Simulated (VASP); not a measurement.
## Si48H18O: single point with PBE+D3(BJ)

Si48H18O, a slab with vacuum:

```xyz
67
Lattice="7.6806 7.6806 0.0000 -7.6806 7.6806 0.0000 0.0000 0.0000 23.4276" Properties=species:S:1:pos:R:3 pbc="T T T"
Si   -4.8205   -0.0121    9.5968
Si    1.0182   -3.8659    9.5970
Si    0.7868    0.0071   10.0564
Si    1.0228    3.8614    9.6003
Si    3.2472   -3.8314   10.2690
Si    3.2123    0.0100   10.0158
Si    3.2612    3.7953   10.2858
Si    8.2976   -0.0012   10.2931
Si   -3.9524    2.0234    8.8327
Si    0.0952   -1.8674    8.8201
Si    0.0929    1.8730    8.8063
Si    0.0987    5.8695    8.8513
Si    3.7363   -1.9735    8.8592
Si    3.7226    1.9690    8.8126
Si    3.7384    5.6332    8.8568
Si    7.7764    1.8059    8.8438
Si   -1.9370    1.9225    7.5895
Si    1.9541   -1.8920    7.3333
Si    1.9396    1.9004    7.3050
Si    1.9206    5.7525    7.3241
Si    5.7542   -1.9253    7.6150
Si    5.7547    1.9241    7.6034
Si    5.7471    5.7546    7.5970
Si    9.5914    1.9245    7.3152
Si   -1.9471   -0.0033    6.1996
Si    1.9396   -3.8195    6.0270
Si    1.9039   -0.0021    5.9879
Si    1.9370    3.8302    6.0137
Si    5.7832   -3.8363    6.1968
Si    5.7373   -0.0024    6.2085
Si    5.7880    3.8381    6.1947
Si    9.5729   -0.0038    6.0105
Si   -3.8267   -0.0012    4.7458
Si   -0.0119   -3.8364    4.7463
Si   -0.0615   -0.0019    4.7445
Si   -0.0182    3.8402    4.7440
Si    3.8903   -3.8370    4.7522
Si    3.8674   -0.0002    4.7388
Si    3.8938    3.8381    4.7502
Si    7.6176   -0.0020    4.7489
Si   -3.8403    1.9201    3.4089
Si    0.0000   -1.9201    3.4089
Si    0.0000    1.9201    3.4089
Si    0.0000    5.7604    3.4089
Si    3.8403   -1.9201    3.4089
Si    3.8403    1.9201    3.4089
Si    3.8403    5.7604    3.4089
Si    7.6806    1.9201    3.4089
H    -2.6632    1.9201    2.5000
H    -5.0174    1.9201    2.5000
H     1.1771   -1.9201    2.5000
H    -1.1771   -1.9201    2.5000
H     1.1771    1.9201    2.5000
H    -1.1771    1.9201    2.5000
H     1.1771    5.7604    2.5000
H    -1.1771    5.7604    2.5000
H     5.0174   -1.9201    2.5000
H     2.6632   -1.9201    2.5000
H     5.0174    1.9201    2.5000
H     2.6632    1.9201    2.5000
H     5.0174    5.7604    2.5000
H     2.6632    5.7604    2.5000
H     8.8577    1.9201    2.5000
H     6.5035    1.9201    2.5000
H     0.2647    0.0165   11.4645
H     3.8620    0.8738   11.9964
O     3.8468    0.0020   11.5678
```

```json
{
  "Program": "VASP 6.6.1",
  "Task": "single point",
  "Functional": "PBE",
  "Dispersion": "D3(BJ)",
  "Potentials or basis": "VASP PAW PBE potentials, release 64 (Si, H, O)",
  "Cutoff": "520 eV",
  "k mesh": "1 × 1 × 1",
  "Occupations": "gaussian, width 0.03 eV",
  "Spin": "no spin polarisation"
}
```

* Largest force: 0.337 eV/Å
* Dispersion energy per atom: -0.188 eV

Forces on the atoms (eV/Å):
```
Si   0.006  0.001 -0.007
Si  -0.006  0.001 -0.008
Si  -0.006  0.001  0.009
Si  -0.006  0.000 -0.008
Si   0.005  0.003  0.000
Si  -0.002 -0.023 -0.042
Si   0.004  0.000 -0.004
Si  -0.003  0.001 -0.001
Si   0.002 -0.002 -0.004
Si   0.005 -0.001 -0.002
Si   0.006  0.003 -0.005
Si   0.005 -0.002 -0.001
Si  -0.003  0.003 -0.003
Si  -0.001 -0.002 -0.004
Si  -0.001  0.005 -0.003
Si   0.004  0.005 -0.002
Si  -0.006 -0.001  0.001
Si   0.002 -0.002 -0.001
Si   0.002  0.002  0.000
Si  -0.001 -0.003 -0.001
Si  -0.004 -0.002  0.000
Si  -0.002  0.001  0.001
Si  -0.006 -0.001  0.001
Si   0.000 -0.001 -0.003
Si   0.004  0.001 -0.002
Si   0.000 -0.001  0.000
Si  -0.002  0.000  0.000
Si   0.003  0.000  0.002
Si   0.006  0.003  0.000
Si   0.004  0.000 -0.003
Si   0.004 -0.001  0.000
Si   0.002  0.001  0.002
Si  -0.001 -0.001  0.000
Si  -0.001  0.001  0.000
Si   0.004  0.001 -0.001
Si   0.000 -0.001  0.000
Si  -0.002 -0.002 -0.001
Si   0.000 -0.001  0.001
Si  -0.001  0.001 -0.001
Si   0.004  0.000 -0.002
Si   0.267  0.026 -0.017
Si  -0.314 -0.018 -0.108
Si  -0.317  0.009 -0.076
Si  -0.303 -0.004 -0.075
Si   0.314 -0.002 -0.096
Si   0.324 -0.003 -0.095
Si   0.283 -0.025 -0.046
Si  -0.270  0.011 -0.026
H   -0.277 -0.018  0.001
H    0.255  0.019  0.084
H   -0.255  0.037  0.085
H    0.284 -0.032 -0.012
H   -0.255 -0.034  0.088
H    0.283  0.028 -0.012
H   -0.254  0.026  0.086
H    0.289 -0.032 -0.005
H   -0.290  0.012 -0.013
H    0.257 -0.020  0.082
H   -0.293 -0.013 -0.016
H    0.257  0.021  0.083
H   -0.279  0.020 -0.003
H    0.255 -0.021  0.085
H   -0.255 -0.031  0.084
H    0.287  0.039  0.004
H   -0.046  0.000 -0.026
H    0.027  0.074  0.083
O    0.009 -0.058 -0.048
```

Levels at points of the mesh, in eV from the Fermi level:
| k point | band 104 | band 105 | band 106 | band 107 | band 108 | band 109 | band 110 | band 111 | band 112 | band 113 |
| --- | --- | --- | --- | --- | --- | --- | --- | --- | --- | --- |
| (0.00, 0.00, 0.00) | -0.59 | -0.52 | -0.40 | -0.25 | -0.15 | 0.34 | 1.00 | 1.07 | 1.14 | 1.15 |

Wall time 18 min on 1 thread of Oxide Virtual Turin-like Processor (shared host), peak memory 2 GiB.

Caveat: the k points lie up to 0.58 Å⁻¹ apart; there is no dipole correction, which matters where the two faces differ.
